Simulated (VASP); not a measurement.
# Ta2S: single point with PBE-based screened hybrid with 25 % exact exchange

Crystal: Ta2S.

```
CELL_PARAMETERS angstrom
2.80481 0.00000 0.00000
0.00000 2.80481 0.00000
0.00000 0.00000 7.53372
ATOMIC_POSITIONS crystal
Ta 0.50000 0.50000 0.18593
Ta 0.50000 0.50000 0.81407
S 0.50000 0.50000 0.50000
```

```
Program             : VASP 6.6.1
Task                : single point
Functional          : PBE-based screened hybrid with 25 % exact exchange
Potentials or basis : VASP PAW PBE potentials, release 64 (Ta_pv, S)
Cutoff              : 520 eV
k mesh              : 5 × 5 × 2
Occupations         : fermi-dirac, width 0.05 eV
Spin                : no spin polarisation
```

```
Pressure               : -1.9 GPa
Largest force          : 0.486 eV/Å
Band gap on the k mesh : zero (bands 14 and 15 overlap by 1.34 eV)
```

Forces in eV/Å, atoms in the order of the input:
```
Ta   0.000  0.000 -0.486
Ta   0.000  0.000  0.486
S    0.000  0.000  0.000
```

Stress tensor (GPa, compression positive):
```
-4.26  0.00  0.00
 0.00 -4.26  0.00
 0.00  0.00  2.77
```

Levels at points of the mesh, in eV from the Fermi level:
| k point | band 10 | band 11 | band 12 | band 13 | band 14 | band 15 | band 16 | band 17 | band 18 | band 19 |
| --- | --- | --- | --- | --- | --- | --- | --- | --- | --- | --- |
| (0.00, 0.00, 0.00) | -4.47 | -2.96 | -2.38 | -2.34 | -0.11 | -0.11 | 4.28 | 4.28 | 4.70 | 4.70 |
| (0.00, 0.00, 0.50) | -5.03 | -2.94 | -2.41 | -1.59 | 0.03 | 0.03 | 3.11 | 3.11 | 4.18 | 6.09 |

Wall time 34 min on 1 thread of AMD EPYC 7R13 Processor (Zen 3), with other jobs on the host, peak memory 0.26 GiB.

Caveat: the k points lie up to 0.45 Å⁻¹ apart, too coarse for converged energies and pressures of a metal; the PAW data sets were made with another functional, which shifts forces and pressure a little; spin-orbit coupling is left out, which moves the levels of the heavy elements.
